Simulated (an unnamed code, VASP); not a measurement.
Hf3N4: VASP beside the unnamed code

```
Hf N
1.0
     9.84941    0.00000    0.00000
     0.00000    3.25052    0.00000
     0.00000    0.00000   10.73780
Hf N
12 16
Direct
  0.06977 0.75000 0.87492
  0.10644 0.75000 0.40690
  0.22674 0.75000 0.14589
  0.27326 0.25000 0.64589
  0.39356 0.25000 0.90690
  0.43023 0.25000 0.37492
  0.56977 0.75000 0.62508
  0.60644 0.75000 0.09310
  0.72674 0.75000 0.35411
  0.77326 0.25000 0.85411
  0.89356 0.25000 0.59310
  0.93023 0.25000 0.12508
  0.00867 0.75000 0.22474
  0.10317 0.25000 0.53003
  0.14161 0.25000 0.01749
  0.23843 0.25000 0.28502
  0.26157 0.75000 0.78502
  0.35839 0.75000 0.51749
  0.39683 0.75000 0.03003
  0.49133 0.25000 0.72474
  0.50867 0.75000 0.27526
  0.60317 0.25000 0.96997
  0.64161 0.25000 0.48251
  0.73843 0.25000 0.21498
  0.76157 0.75000 0.71498
  0.85839 0.75000 0.98251
  0.89683 0.75000 0.46997
  0.99133 0.25000 0.77526
```

Alike in both runs: functional PBE; k mesh 2 × 6 × 2; occupations gaussian, width 0.1 eV; no spin polarisation.

The unnamed code relaxed the structure, and its values are those at the end. VASP's run is a single point on that final structure, the one shown.

|  | VASP | unnamed code |
| --- | --- | --- |
| version | VASP 6.6.1 | unnamed code |
| potentials or method | VASP PAW PBE potentials, release 64 (Hf_pv, N), cutoff 520 eV | scalar-relativistic, plane waves, PAW |
| valence electrons in the cell | 200 | 392 |

|  | VASP | unnamed code | unnamed code less VASP |
| --- | --- | --- | --- |
| gap on the k mesh at the Fermi level (eV) | 1.00 | 0.99 | -0.011 |
| least direct gap on the mesh (eV) | 1.00 | 0.99 | -0.011 |
| pressure (GPa) | -2.0 | 0.1 | +2.10 |
| rms of the force components (eV/Å) | 0.026 | 0.006 | -0.0204 |

VASP's potentials hold 200 valence electrons a cell and the unnamed code's 392, so a difference there can come from the potentials and not from the codes. The unnamed code's warnings: structure snapped to symmetry.

Spin-orbit coupling is off throughout.

How long it took:

- unnamed code: 5.8 min of wall time on 4 threads of an Intel Xeon at 2.5 GHz (Skylake/Cascade Lake), started by `dft run input.yaml --threads 4 --pin off --max-ram 8192MiB --backend cpu --events-out ev --progress --plain --runs-dir out`.

Each run was timed once on a shared host, so it is rough. The unnamed code's time covers its whole relaxation, of 6 steps. The unnamed code was a development build. These times show the scale of the cost.
